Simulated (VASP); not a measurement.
# Zr3MoS2 (an interface model) in VASP: single point with PBEsol+D4

Aim: the single point of Zr3MoS2 (an interface model) with PBEsol+D4.

Everything below comes from runs of VASP 6.6.1. Logs are shortened: lines on timing, memory, paths and dates and some standing lists are left out, and cuts for length are marked.

### 1 The cell of the first run

The cell holds layers of an interface, 6 atoms: a = 3.178 Å, b = 3.178 Å, c = 25.111 Å, α = 90.00°, β = 90.00°, γ = 120.00°.

### 2 Single point, PBEsol+D4

Contents of INCAR:

```
ALGO = Normal ; DIPOL = 0.5 0.5 0.494
EDIFF = 1E-6 ; ENCUT = 400
GGA = PS ; GGA_COMPAT = F
IDIPOL = 3 ; ISIF = 2
ISMEAR = 1 ; IVDW = 13
LASPH = T ; LCHARG = F
LDIPOL = T ; LREAL = F
LWAVE = F ; NBANDS = 40
NELM = 120 ; NELMDL = -8
PREC = Accurate ; SIGMA = 0.1
```

Contents of KPOINTS:

```
k-points
0
Gamma
  12 12 1
```

Contents of POSCAR:

```
Zr3MoS2
1.0
    1.5891555734      2.7524981942      0.0000000000
   -3.1783111468      0.0000000000      0.0000000000
    0.0000000000      0.0000000000     25.1112758847
Zr S Mo
3 2 1
Direct
    0.3333333333      0.6666666667      0.2787592328
    0.6666666667      0.3333333333      0.3740986478
    0.3333333333      0.6666666667      0.4780715001
    0.6666666667      0.3333333333      0.5476183799
    0.6666666667      0.3333333333      0.6744119898
    0.3333333333      0.6666666667      0.6140093186
```

Potentials or basis: VASP PAW PBE potentials, release 64 (Zr_sv, S, Mo_sv).

Run with:

```bash
cat potpaw_PBE.64/Zr_sv/POTCAR potpaw_PBE.64/S/POTCAR potpaw_PBE.64/Mo_sv/POTCAR > POTCAR
mpirun -np 1 vasp_std > vasp.out
```

OUTCAR:

```text
EDIFF = 1E-6
   ENCUT = 400
   GGA = PS
   ISIF = 2
   ISMEAR = 1
   IVDW = 13
   LASPH = T
   LREAL = F
   NELM = 120
   NELMDL = -8
   PREC = Accurate

 ion  position               nearest neighbor table
   1  0.333  0.667  0.279-   2 3.02   2 3.02   2 3.02
   2  0.667  0.333  0.374-   1 3.02   1 3.02   1 3.02   3 3.19   3 3.19   3 3.19
   3  0.333  0.667  0.478-   4 2.53   4 2.53   4 2.53   2 3.19   2 3.19   2 3.19   6 3.41
   4  0.667  0.333  0.548-   6 2.48   6 2.48   6 2.48   3 2.53   3 2.53   3 2.53
   5  0.667  0.333  0.674-   6 2.38   6 2.38   6 2.38
   6  0.333  0.667  0.614-   5 2.38   5 2.38   5 2.38   4 2.48   4 2.48   4 2.48   3 3.41

  LATTYP: Found a hexagonal cell.
 ALAT       =     3.1783111467
 C/A-ratio  =     7.9008236530

  Lattice vectors:

 A1 = (   1.5891555734,   2.7524981942,   0.0000000000)
 A2 = (  -3.1783111468,   0.0000000000,   0.0000000000)
 A3 = (   0.0000000000,   0.0000000000,  25.1112758847)

Analysis of symmetry for initial positions (statically):
=====================================================================
 Subroutine PRICEL returns:
 Original cell was already a primitive cell.

 Routine SETGRP: Setting up the symmetry group for a
 hexagonal supercell.

 Subroutine GETGRP returns: Found  6 space group operations
 (whereof  6 operations were pure point group operations)
 out of a pool of 24 trial point group operations.

The static configuration has the point symmetry C_3v.

Analysis of symmetry for dynamics (positions and initial velocities):
=====================================================================
 Subroutine PRICEL returns:
 Original cell was already a primitive cell.

 Routine SETGRP: Setting up the symmetry group for a
 hexagonal supercell.

 Subroutine GETGRP returns: Found  6 space group operations
 (whereof  6 operations were pure point group operations)
 out of a pool of 24 trial point group operations.

The dynamic configuration has the point symmetry C_3v.

 Subroutine INISYM returns: Found  6 space group operations
 (whereof  6 operations are pure point group operations),
 and found     1 'primitive' translations

----------------------------------------------------------------------------------------

                                     Primitive cell

  volume of cell :     219.6809

  direct lattice vectors                    reciprocal lattice vectors
     1.589155573  2.752498194  0.000000000     0.000000000  0.363306324  0.000000000
    -3.178311147  0.000000000  0.000000000    -0.314632506  0.181653162  0.000000000
     0.000000000  0.000000000 25.111275885     0.000000000  0.000000000  0.039822748
[... 100 lines left out ...]
   EFERMI =   0.00;   METHOD = LEGACY
   ISMEAR =     1;   SIGMA  =   0.10  broadening in eV -4-tet -1-fermi 0-gaus
   EFERMI_NEDOS =   21; number of points for ismear=-14 and -15
   IALGO  =     38    algorithm
   IMIX   =      4    mixing-type and parameters
     AMIX     =   0.40;   BMIX     =  1.00
     AMIX_MAG =   1.60;   BMIX_MAG =  1.00
  volume/ion in A,a.u.               =      36.61       247.08
  Fermi-wavevector in a.u.,A,eV,Ry     =   1.073844  2.029271 15.689444  1.153142
  Thomas-Fermi vector in A             =   2.209655
   LORBIT       =      0    0 simple, 1 ext, 2 COOP (PROOUT), +10 PAW based schemes
   GGA     = PS    functional components
   LHFCALC =     F    Hartree Fock is set to
   AEXX    =    0.0000 exact exchange contribution
   IVDW    =    13    specifies the selected vdW correction
   LEPSILON=     F    determine dielectric tensor
   LRPA    =     F    only Hartree local field effects (RPA)
 non-spin polarized calculation
 Methfessel and Paxton  Order N= 1 SIGMA  =   0.10
  energy-cutoff  :      400.00
  volume of cell :      219.68
 maximum number of plane-waves:      4018
 NGX is ok and might be reduce to    24
   NGX = 11   NGY = 11   NGZ = 81

 dipolmoment           0.000000      0.000000     -0.016052 electrons x Angstroem

 number of electron      62.0000000 magnetization

 dipolmoment           0.000000      0.000000      0.018454 electrons x Angstroem

 Free energy of the ion-electron system (eV)
  ---------------------------------------------------
  ext. energy  EPLUGINS =         0.00000000
  ---------------------------------------------------
  free energy    TOTEN  =       -50.14223037 eV

  energy without entropy =      -50.14055530  energy(sigma->0) =      -50.14167201

 E-fermi :   2.7622     XC(G=0):  -6.5283

 val. band max:        2.7583460376   @ k =   0.2500   0.0833   0.0000
 cond. band min:       2.7940536965   @ k =   0.3333   0.3333   0.0000
 fundamental gap:      0.0357076589
 Fermi energy:         2.7622114875

 k-point     1 :       0.0000    0.0000    0.0000
  band No.  band energies     occupation
      1     -59.0379      2.00000
      2     -45.9965      2.00000
      3     -45.7470      2.00000
      4     -45.4840      2.00000
      5     -33.3249      2.00000
      6     -32.9815      2.00000
[... 806 lines left out ...]
     39       6.1039      0.00000
     40       6.4990      0.00000

------------------------ aborting loop because EDIFF is reached ----------------------------------------

 vacuum level on the upper side and lower side of the slab       (xc-potential included)        -0.134        -0.499

  DFT-D4 for vdW energy calculation

  Edisp (eV):   -0.99966

  FORCE on cell =-STRESS in cart. coord.  units (eV):
  Direction    XX          YY          ZZ          XY          YZ          ZX
  --------------------------------------------------------------------------------------
  -------------------------------------------------------------------------------------
  Total       0.41317     0.41317    -0.11002     0.00000     0.00000     0.00000
  in kB       3.01333     3.01333    -0.80243     0.00000     0.00000     0.00000
  external pressure =        1.74 kB  Pullay stress =        0.00 kB

 VOLUME and BASIS-vectors are now :
 -----------------------------------------------------------------------------
  energy-cutoff  :      400.00
  volume of cell :      219.68
      direct lattice vectors                 reciprocal lattice vectors
     1.589155573  2.752498194  0.000000000     0.000000000  0.363306324  0.000000000
    -3.178311147  0.000000000  0.000000000    -0.314632506  0.181653162  0.000000000
     0.000000000  0.000000000 25.111275885     0.000000000  0.000000000  0.039822748

 POSITION                                       TOTAL-FORCE (eV/Angst)
 -----------------------------------------------------------------------------------
     -1.58916      0.91750      7.00000        -0.000000     -0.000000     -0.004529
      0.00000      1.83500      9.39409        -0.000000     -0.000000      0.001686
     -1.58916      0.91750     12.00499         0.000000     -0.000000     -0.029522
      0.00000      1.83500     13.75140        -0.000000     -0.000000     -0.003145
      0.00000      1.83500     16.93535         0.000000      0.000000      0.001515
     -1.58916      0.91750     15.41856        -0.000000      0.000000      0.033996
 -----------------------------------------------------------------------------------
    total drift:                                0.000000      0.000000      0.000502

  FREE ENERGIE OF THE ION-ELECTRON SYSTEM (eV)
  ---------------------------------------------------
  free  energy   TOTEN  =       -51.1418878861 eV

  energy  without entropy=      -51.1402128155  energy(sigma->0) =      -51.14132953

 vacuum level on the upper side and lower side of the slab         7.254         6.879
```

OSZICAR:

```text
N       E                     dE             d eps       ncg     rms          rms(c)
DAV:   1     0.499934462841E+03    0.49993E+03   -0.30336E+04  1840   0.116E+03
DAV:   2    -0.905824897948E+01   -0.50899E+03   -0.49346E+03  1808   0.364E+02
DAV:   3    -0.508499690907E+02   -0.41792E+02   -0.40713E+02  2456   0.746E+01
[... 38 lines left out ...]
DAV:  42    -0.501422282955E+02   -0.37312E-05   -0.24293E-06  1496   0.606E-03    0.137E-02
DAV:  43    -0.501422249530E+02    0.33426E-05   -0.50880E-06  1344   0.582E-03    0.865E-03
DAV:  44    -0.501422267457E+02   -0.17928E-05   -0.23268E-06  1432   0.497E-03    0.390E-03
DAV:  45    -0.501422295509E+02   -0.28052E-05   -0.37257E-07  1096   0.280E-03    0.352E-03
DAV:  46    -0.501422303681E+02   -0.81714E-06   -0.17703E-07   800   0.209E-03
   1 F= -.51141888E+02 E0= -.51141330E+02  d E =-.167507E-02
```

stdout:

```text
POSCAR found type information on POSCAR ZrS Mo
 POSCAR found :  3 types and       6 ions
 scaLAPACK will be used
 -----------------------------------------------------------------------------
|                                                                             |
|                                                                             |
|     You enforced a specific xc type in the INCAR file but a different       |
|     I HOPE YOU KNOW WHAT YOU ARE DOING!                                     |
|                                                                             |
 -----------------------------------------------------------------------------

 LDA part: xc-table for (Slater+PW92), standard interpolation
 POSCAR, INCAR and KPOINTS ok, starting setup
 FFT: planning ... GRIDC
 FFT: planning ... GRID_SOFT
 FFT: planning ... GRID
 WAVECAR not read
 entering main loop
```

It took 7 min on 1 thread of Intel Xeon (Emerald Rapids), shared host; peak memory 0.35 GiB.

What came out:

| Quantity | Value |
| --- | --- |
| Free energy | -51.1419 eV |
| Largest force | 0.034 eV/Å |
| Band gap on the k mesh | zero (bands 31 and 32 overlap by 0.82 eV) |
| Dispersion energy per atom | -0.167 eV |

Forces in eV/Å, atoms in the order of the input:
```
Zr   0.000  0.000 -0.005
Zr   0.000  0.000  0.002
Zr   0.000  0.000 -0.030
S    0.000  0.000 -0.003
S    0.000  0.000  0.002
Mo   0.000  0.000  0.034
```

Caveat: the PAW data sets were made with another functional, which shifts forces and pressure a little.

The gap in the log of VASP goes by the Fermi energy; the results here count the filled bands.